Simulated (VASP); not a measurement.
# LiTc12 (a cell with a defect) in VASP: notebook

Runs on LiTc12 (a cell with a defect). Level: PBE. Tasks: single point.

Program: VASP 6.6.1. These are calculated values, not measurements. Logs are shortened: lines on timing, memory, paths and dates and some standing lists are left out, and cuts for length are marked.

## 1. The cell of the first run

The cell holds a defect, 13 atoms: a = 5.480 Å, b = 8.220 Å, c = 4.395 Å, α = 90.00°, β = 90.00°, γ = 120.00°.

## 2. Single point, PBE

Input file INCAR:

```
SYSTEM = LiTc12
ALGO     = Normal         ! electronic algorithm
EDIFF    = 1E-6           ! SCF threshold, eV
ENCUT    = 650            ! plane-wave cutoff, eV
GGA      = PE             ! functional
GGA_COMPAT= .False.      
ISIF     = 2              ! what is computed and relaxed
ISMEAR   = 0              ! smearing method
LASPH    = .True.         ! aspherical terms in the spheres
LCHARG   = .True.         ! write CHGCAR
LELF     = .True.         ! ELF
LREAL    = .False.        ! projectors in reciprocal space
LVHAR    = .True.       
LWAVE    = .False.        ! write WAVECAR
NBANDS   = 92             ! bands
NELM     = 120            ! most SCF steps
PREC     = Accurate       ! precision mode
SIGMA    = 0.05           ! smearing width, eV
```

Input file KPOINTS:

```
k-points
0
Gamma
  4 3 4
  0 0 0
```

Input file POSCAR:

```
LiTc12
1.0
    5.4800000000      0.0000000000      0.0000000000
   -4.1100000000      7.1187290000      0.0000000000
    0.0000000000      0.0000000000      4.3949600000
Tc Li
12 1
Direct
   -0.0252997795     -0.0107581002     -0.0336997379
    0.1558125829      0.2304282127      0.5347306915
    0.0011174395      0.3331660750      0.0104465115
    0.1726175935      0.5586507086      0.5110535705
    0.0068565490      0.6690204108      0.0005772521
    0.1495402328      0.8672152009      0.5208588929
    0.5116915295     -0.0089531432     -0.0369054553
    0.6929362067      0.2323876917      0.5317529625
    0.5179829722      0.3543018705     -0.0229565229
    0.6606786918      0.5525329030      0.4974625480
    0.4949115952      0.6628986719     -0.0129377742
    0.6664005073      0.8883486083      0.4875232084
    0.3339242179      0.1107515120      0.2489786028
```

Potentials or basis: VASP PAW PBE potentials, release 64 (Tc_pv, Li_sv).

The run is started by

```console
> cat potpaw_PBE.64/Tc_pv/POTCAR potpaw_PBE.64/Li_sv/POTCAR > POTCAR
> mpirun -np 1 vasp_std > vasp.out
```

OUTCAR:

```text
SYSTEM = LiTc12
   EDIFF = 1E-6
   ENCUT = 650
   GGA = PE
   ISIF = 2
   ISMEAR = 0
   LASPH = .True.
   LREAL = .False.
   NELM = 120
   PREC = Accurate

 ion  position               nearest neighbor table
   1  0.975  0.989  0.966-  13 2.11   7 2.54   2 2.56  12 2.56   6 2.59  11 2.66  12 2.72   5 2.73
                             3 2.76   7 2.94   6 2.97   9 2.99   2 3.03
   2  0.156  0.230  0.535-  13 2.11   8 2.54   3 2.55   1 2.56   9 2.59   4 2.66  10 2.71   3 2.73
                            12 2.76   8 2.94   6 2.97   9 2.99   1 3.03
   3  0.001  0.333  0.010-   2 2.55   8 2.56  11 2.71   8 2.72   4 2.72   4 2.72   2 2.73   9 2.74
                             5 2.75   9 2.75   7 2.76   1 2.76
   4  0.173  0.559  0.511-  11 2.59   6 2.60   2 2.66   8 2.66   5 2.66  10 2.70  12 2.71   3 2.72
                             3 2.72   5 2.74  11 2.76  10 2.78
   5  0.007  0.669  0.001-   6 2.54   9 2.64   4 2.66   6 2.69  11 2.70   7 2.71   1 2.73  10 2.73
                             4 2.74   3 2.75  10 2.75  11 2.78
   6  0.150  0.867  0.521-  13 2.11   5 2.54   1 2.59   7 2.59   4 2.60  10 2.64   5 2.69  12 2.74
                            12 2.75   2 2.97   1 2.97   8 2.99   7 2.99
   7  0.512  0.991  0.963-  13 2.11   1 2.54  12 2.55   8 2.56   6 2.59  11 2.65   5 2.71  12 2.73
                             3 2.76   1 2.94   9 2.97   6 2.99   8 3.03
   8  0.693  0.232  0.532-  13 2.11   2 2.54   7 2.56   3 2.56   9 2.59   4 2.66   3 2.72  10 2.73
                            12 2.77   2 2.94   9 2.97   6 2.99   7 3.03
   9  0.518  0.354  0.977-  13 2.11  10 2.54   8 2.59   2 2.59  11 2.60   5 2.64  10 2.69   3 2.74
                             3 2.75   7 2.97   8 2.97   1 2.99   2 2.99
  10  0.661  0.553  0.497-   9 2.54   6 2.64  11 2.67   9 2.69   4 2.70   2 2.71   8 2.73   5 2.73
                            11 2.74  12 2.75   5 2.75   4 2.78
  11  0.495  0.663  0.987-   4 2.59   9 2.60   7 2.65   1 2.66  10 2.67   5 2.70   3 2.71  12 2.72
                            12 2.72  10 2.74   4 2.76   5 2.78
  12  0.666  0.888  0.488-   7 2.55   1 2.56   4 2.71   1 2.72  11 2.72  11 2.72   7 2.73   6 2.74
                            10 2.75   6 2.75   2 2.76   8 2.77
  13  0.334  0.111  0.249-   6 2.11   9 2.11   8 2.11   1 2.11   7 2.11   2 2.11

  LATTYP: Found a simple monoclinic cell.
 ALAT       =     5.4800000000
 B/A-ratio  =     0.8020000000
 C/A-ratio  =     1.3228756879
 COS(beta)  =    -0.1889822319

  Lattice vectors:

 A1 = (   5.4800000000,   0.0000000000,   0.0000000000)
 A2 = (   0.0000000000,   0.0000000000,   4.3949600000)
 A3 = (  -1.3700000000,  -7.1187290000,   0.0000000000)

Analysis of symmetry for initial positions (statically):
=====================================================================
 Subroutine PRICEL returns:
 Original cell was already a primitive cell.

 Routine SETGRP: Setting up the symmetry group for a
 simple monoclinic supercell.

 Subroutine GETGRP returns: Found  1 space group operations
 (whereof  1 operations were pure point group operations)
 out of a pool of  4 trial point group operations.

The static configuration has the point symmetry C_1 .

Analysis of symmetry for dynamics (positions and initial velocities):
=====================================================================
 Subroutine PRICEL returns:
 Original cell was already a primitive cell.

 Routine SETGRP: Setting up the symmetry group for a
 simple monoclinic supercell.

 Subroutine GETGRP returns: Found  1 space group operations
 (whereof  1 operations were pure point group operations)
 out of a pool of  4 trial point group operations.

The dynamic configuration has the point symmetry C_1 .

 Subroutine INISYM returns: Found  1 space group operations
 (whereof  1 operations are pure point group operations),
 and found     1 'primitive' translations

----------------------------------------------------------------------------------------

                                     Primitive cell

  volume of cell :     171.4502

  direct lattice vectors                    reciprocal lattice vectors
     5.480000000  0.000000000  0.000000000     0.182481752  0.105355886  0.000000000
    -4.110000000  7.118729000  0.000000000     0.000000000  0.140474514  0.000000000
     0.000000000  0.000000000  4.394960000     0.000000000  0.000000000  0.227533356

  length of vectors
     5.480000000  8.220000157  4.394960000     0.210711776  0.140474514  0.227533356

  position of ions in fractional coordinates (direct lattice)
     0.974700220  0.989241900  0.966300262
     0.155812583  0.230428213  0.534730692
     0.001117439  0.333166075  0.010446511
     0.172617594  0.558650709  0.511053571
     0.006856549  0.669020411  0.000577252
     0.149540233  0.867215201  0.520858893
     0.511691529  0.991046857  0.963094545
     0.692936207  0.232387692  0.531752963
     0.517982972  0.354301871  0.977043477
     0.660678692  0.552532903  0.497462548
     0.494911595  0.662898672  0.987062226
     0.666400507  0.888348608  0.487523208
     0.333924218  0.110751512  0.248978603

  ion indices of the primitive-cell ions
   primitive index   ion index
                 1           1
                 2           2
                 3           3
                 4           4
                 5           5
                 6           6
                 7           7
                 8           8
                 9           9
                10          10
                11          11
                12          12
                13          13

----------------------------------------------------------------------------------------

 KPOINTS: k-points

Automatic generation of k-mesh.
 Grid dimensions read from file:
 generate k-points for:    4    3    4

 Generating k-lattice:

  Cartesian coordinates                     Fractional coordinates (reciprocal lattice)
     0.045620438  0.026338971  0.000000000     0.250000000  0.000000000  0.000000000
     0.000000000  0.046824838  0.000000000     0.000000000  0.333333333  0.000000000
     0.000000000  0.000000000  0.056883339     0.000000000  0.000000000  0.250000000

  Length of vectors
     0.052677944  0.046824838  0.056883339

  Shift w.r.t. Gamma in fractional coordinates (k-lattice)
     0.000000000  0.000000000  0.000000000

 Subroutine IBZKPT returns following result:
 ===========================================

 Found     26 irreducible k-points:

 Following reciprocal coordinates:
            Coordinates               Weight
  0.000000  0.000000  0.000000      1.000000
  0.250000  0.000000  0.000000      2.000000
  0.500000  0.000000  0.000000      1.000000
  0.000000  0.333333  0.000000      2.000000
  0.250000  0.333333  0.000000      2.000000
  0.500000  0.333333  0.000000      2.000000
[... 16 lines left out ...]
  0.000000  0.333333  0.500000      2.000000
  0.250000  0.333333  0.500000      2.000000
 [... further k-points ...]
   k-points           NKPTS =     26   k-points in BZ     NKDIM =     26   number of bands    NBANDS=     92
   number of dos      NEDOS =    301   number of ions     NIONS =     13
   total plane-waves  NPLWV = 134400
   dimension x,y,z NGX =    48 NGY =   70 NGZ =   40
   dimension x,y,z NGXF=    96 NGYF=  140 NGZF=   80
   ions per type =              12   1
   NGX,Y,Z   is equivalent  to a cutoff of  14.56, 14.16, 15.13 a.u.
   NGXF,Y,Z  is equivalent  to a cutoff of  29.12, 28.31, 30.26 a.u.
 SYSTEM =  LiTc12
   PREC   = accura    normal or accurate (medium, high low for compatibility)
   ISTART =      0    job   : 0-new  1-cont  2-samecut
   ICHARG =      2    charge: 1-file 2-atom 10-const
   ISPIN  =      1    spin polarized calculation?
   LNONCOLLINEAR =      F non collinear calculations
   LSORBIT =      F    spin-orbit coupling
   LASPH  =      T    aspherical Exc in radial PAW
   ENCUT  =  650.0 eV  47.77 Ry    6.91 a.u.  11.39 17.09  9.14*2*pi/ulx,y,z
   NELM   =    120;   NELMIN=  2; NELMDL= -5     # of ELM steps
   EDIFF  = 0.1E-05   stopping-criterion for ELM
   LREAL  =      F    real-space projection
   EDIFFG = 0.1E-04   stopping-criterion for IOM
   NSW    =      0    number of steps for IOM
   IBRION =     -1    ionic relax: 0-MD 1-quasi-New 2-CG
   NFREE  =      0    steps in history (QN), initial steepest desc. (CG)
   ISIF   =      2    stress and relaxation
   ISYM   =      2    0-nonsym 1-usesym 2-fastsym
   POTIM  = 0.5000    time-step for ionic-motion
   TEBEG  =    0.0;   TEEND  =   0.0 temperature during run
   PSTRESS=    0.0 pullay stress
   NELECT =     159.0000    total number of electrons
   NUPDOWN=      -1.0000    fix difference up-down
   EMIN   =  10.00;   EMAX   =-10.00  energy-range for DOS
   EFERMI =   0.00;   METHOD = LEGACY
   ISMEAR =     0;   SIGMA  =   0.05  broadening in eV -4-tet -1-fermi 0-gaus
   EFERMI_NEDOS =   21; number of points for ismear=-14 and -15
   IALGO  =     38    algorithm
   IMIX   =      4    mixing-type and parameters
     AMIX     =   0.40;   BMIX     =  1.00
     AMIX_MAG =   1.60;   BMIX_MAG =  1.00
  volume/ion in A,a.u.               =      13.19        89.00
  Fermi-wavevector in a.u.,A,eV,Ry     =   1.596472  3.016894 34.677466  2.548722
  Thomas-Fermi vector in A             =   2.694229
   LORBIT       =      0    0 simple, 1 ext, 2 COOP (PROOUT), +10 PAW based schemes
   GGA     = PE    functional components
   LHFCALC =     F    Hartree Fock is set to
   AEXX    =    0.0000 exact exchange contribution
   IVDW    =     0    specifies the selected vdW correction
   LEPSILON=     F    determine dielectric tensor
   LRPA    =     F    only Hartree local field effects (RPA)
 non-spin polarized calculation
 Gauss-broadening in eV      SIGMA  =   0.05
  energy-cutoff  :      650.00
  volume of cell :      171.45
 maximum number of plane-waves:      6470
 NGX is ok and might be reduce to    48

 number of electron     158.9999997 magnetization

 Free energy of the ion-electron system (eV)
  ---------------------------------------------------
  ext. energy  EPLUGINS =         0.00000000
  ---------------------------------------------------
  free energy    TOTEN  =      -121.78686603 eV

  energy without entropy =     -121.77792226  energy(sigma->0) =     -121.78239414

 E-fermi :  13.0614     XC(G=0): -13.8878

 val. band max:       13.0595109815   @ k =   0.2500   0.3333   0.5000
 cond. band min:      13.0679220789   @ k =   0.5000   0.0000   0.5000
 fundamental gap:      0.0084110974
 Fermi energy:        13.0613793202

 k-point     1 :       0.0000    0.0000    0.0000
  band No.  band energies     occupation
      1     -32.3671      2.00000
      2     -26.5031      2.00000
      3     -26.3418      2.00000
      4     -26.2711      2.00000
      5     -26.2287      2.00000
      6     -26.2270      2.00000
[... 83 lines left out ...]
     90      15.3895      0.00000
     91      15.4120      0.00000

 k-point     2 :       0.2500    0.0000    0.0000
  band No.  band energies     occupation
      1     -32.3661      2.00000
      2     -26.4549      2.00000
      3     -26.2888      2.00000
      4     -26.2491      2.00000
      5     -26.2176      2.00000
      6     -26.1864      2.00000
[... 2151 lines left out ...]
     90      15.0881      0.00000
     91      15.3788      0.00000

 [... further k-points ...]

 [bands above 91 left out]

------------------------ aborting loop because EDIFF is reached ----------------------------------------

  FORCE on cell =-STRESS in cart. coord.  units (eV):
  Direction    XX          YY          ZZ          XY          YZ          ZX
  --------------------------------------------------------------------------------------
  -------------------------------------------------------------------------------------
  Total       22.1822300     22.0788228     21.4078891     -0.6320914      0.5540091     -0.4282714
  in kB      207.2897561    206.3234311    200.0536515     -5.9068030      5.1771353     -4.0021344
  external PRESSURE =     204.5556129 kB  Pullay stress =       0.0000000 kB

 VOLUME and BASIS-vectors are now :
 -----------------------------------------------------------------------------
  energy-cutoff  :      650.00
  volume of cell :      171.45
      direct lattice vectors                 reciprocal lattice vectors
     5.480000000  0.000000000  0.000000000     0.182481752  0.105355886  0.000000000
    -4.110000000  7.118729000  0.000000000     0.000000000  0.140474514  0.000000000
     0.000000000  0.000000000  4.394960000     0.000000000  0.000000000  0.227533356

 POSITION                                       TOTAL-FORCE (eV/Angst)
 -----------------------------------------------------------------------------------
      1.27557      7.04215      4.24685        -0.030410     -0.014594     -0.036494
     -0.09321      1.64036      2.35012        -0.022043      0.013907      0.031375
     -1.36319      2.37172      0.04591         0.000722      0.002109     -0.022626
     -1.35011      3.97688      2.24606         0.001964     -0.004616      0.010612
     -2.71210      4.76257      0.00254        -0.000563      0.000607     -0.014174
     -2.74477      6.17347      2.28915         0.001667     -0.033198      0.035987
     -1.26913      7.05499      4.23276         0.025345     -0.012783     -0.032382
      2.84218      1.65431      2.33703         0.032289      0.010281      0.035594
      1.38237      2.52218      4.29407        -0.006200      0.034847     -0.032820
      1.34961      3.93333      2.18633         0.000576     -0.001578      0.013172
     -0.01240      4.71900      4.33810        -0.000394      0.003517     -0.012313
      0.00076      6.32391      2.14264        -0.001224      0.000190      0.022799
      1.37472      0.78841      1.09425        -0.001730      0.001313      0.001269
 -----------------------------------------------------------------------------------
    total drift:                               -0.000002     -0.000053     -0.000031

  FREE ENERGIE OF THE ION-ELECTRON SYSTEM (eV)
  ---------------------------------------------------
  free  energy   TOTEN  =      -121.7868660256 eV

  energy  without entropy=     -121.7779222598  energy(sigma->0) =     -121.78239414
```

Run time: 11 min. Hardware: 1 thread of Intel Xeon Platinum 8488C (Sapphire Rapids), shared host; peak memory 0.58 GiB.

Results:

```
Free energy            : -121.7869 eV
Pressure               : 20.5 GPa
Largest force          : 0.050 eV/Å
Band gap on the k mesh : zero (an odd number of electrons rules out a gap without spin polarisation)
```

Forces in eV/Å, atoms in the order of the input:
```
Tc  -0.030 -0.015 -0.036
Tc  -0.022  0.014  0.031
Tc   0.001  0.002 -0.023
Tc   0.002 -0.005  0.011
Tc  -0.001  0.001 -0.014
Tc   0.002 -0.033  0.036
Tc   0.025 -0.013 -0.032
Tc   0.032  0.010  0.036
Tc  -0.006  0.035 -0.033
Tc   0.001 -0.002  0.013
Tc   0.000  0.004 -0.012
Tc  -0.001  0.000  0.023
Li  -0.002  0.001  0.001
```

Stress tensor (GPa, compression positive):
```
20.73 -0.59 -0.40
-0.59 20.63  0.52
-0.40  0.52 20.01
```

Levels at points of the mesh, in eV from the Fermi level:
```tsv
k point	band 77	band 78	band 79	band 80	band 81	band 82
(0.00, 0.00, 0.00)	-0.68	-0.63	-0.42	-0.13	-0.05	1.13
(0.50, 0.00, 0.00)	-0.48	-0.42	-0.33	0.00	0.02	0.26
(0.00, 0.00, 0.50)	-0.07	0.11	0.12	0.18	0.26	0.53
(0.50, 0.00, 0.50)	-0.63	-0.42	-0.41	-0.20	-0.07	0.01
```

## 3. Single point, PBE

Input file INCAR:

```
PREC = Accurate
ENCUT = 650
EDIFF = 1E-6
ISMEAR = 0
SIGMA = 0.05
LREAL = False
LASPH = True
NELM = 120
ALGO = Normal
ISIF = 2
LWAVE = False
LCHARG = True
GGA = PE
LELF = True
LVHAR = True
NBANDS = 92
GGA_COMPAT = False
```

Input file KPOINTS:

```
regular mesh
0
Gamma
  4 3 4
```

POSCAR is that of step 2.

Potentials or basis: VASP PAW PBE potentials, release 64 (Tc_pv, Li_sv).

The run is started by

```console
> cat potpaw_PBE.64/Tc_pv/POTCAR potpaw_PBE.64/Li_sv/POTCAR > POTCAR
> mpirun -np 1 vasp_std > vasp.out
```

Wall time 18 min (1 thread of Intel Xeon 8481C, shared host); peak memory 0.59 GiB.

Results (log left out):

```
Free energy            : -121.7869 eV
Pressure               : 20.5 GPa
Largest force          : 0.050 eV/Å
Band gap on the k mesh : zero (an odd number of electrons rules out a gap without spin polarisation)
```

Forces on the atoms (eV/Å):
```
Tc  -0.030 -0.015 -0.036
Tc  -0.022  0.014  0.031
Tc   0.001  0.002 -0.023
Tc   0.002 -0.005  0.011
Tc  -0.001  0.001 -0.014
Tc   0.002 -0.033  0.036
Tc   0.025 -0.013 -0.032
Tc   0.032  0.010  0.036
Tc  -0.006  0.035 -0.033
Tc   0.001 -0.002  0.013
Tc   0.000  0.004 -0.012
Tc  -0.001  0.000  0.023
Li  -0.002  0.001  0.001
```

Stress tensor (GPa, compression positive):
```
20.73 -0.59 -0.40
-0.59 20.63  0.52
-0.40  0.52 20.01
```

Levels at points of the mesh, in eV from the Fermi level:
```csv
k point,band 77,band 78,band 79,band 80,band 81,band 82
"(0.00, 0.00, 0.00)",-0.68,-0.63,-0.42,-0.13,-0.05,1.13
"(0.50, 0.00, 0.00)",-0.48,-0.42,-0.33,0.00,0.02,0.26
"(0.00, 0.00, 0.50)",-0.07,0.11,0.12,0.18,0.26,0.53
"(0.50, 0.00, 0.50)",-0.63,-0.42,-0.41,-0.20,-0.07,0.01
```
